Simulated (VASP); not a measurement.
Here is a VASP 6.6.1 calculation.

INCAR

```
PREC = Accurate
ENCUT = 500
EDIFF = 1E-6
ISMEAR = -1
SIGMA = 0.06122561905347299
LREAL = F
LASPH = T
NELM = 120
ALGO = Normal
ISIF = 2
LWAVE = F
LCHARG = F
GGA = PE
NBANDS = 19
GGA_COMPAT = F
```

File KPOINTS:

```
regular mesh
0
Gamma
  37 37 37
```

The input POSCAR:

```
Cr
1.0
    0.0000000000      2.5138332460      2.5138332460
    2.5138332460      0.0000000000      2.5138332460
    2.5138332460      2.5138332460      0.0000000000
Cr
2
Direct
    0.0000000000      0.0000000000      0.0000000000
    0.2500000000      0.2500000000      0.2500000000
```

Potentials or basis: VASP PAW PBE potentials, release 64 (Cr_pv).

Run with:

```sh
$ cat potpaw_PBE.64/Cr_pv/POTCAR > POTCAR
$ mpirun -np 1 vasp_std > vasp.out
```

**Question.** Predict the pressure.

**Answer.** 4.7 GPa.

**Question.** What does it give for the band gap on the k mesh?

**Answer.** Zero (bands 12 and 13 overlap by 0.62 eV).

Caveat: the cell stands under pressure; the run has no spin polarisation. Spin polarisation is off, so any magnetic state and its effect on volume and gap are missing.

Time and hardware: the PBE single point behind this (2 atoms in its input) took 8.3 min (wall time) on one MPI rank of virtual AMD Turin. The host was shared with other jobs.
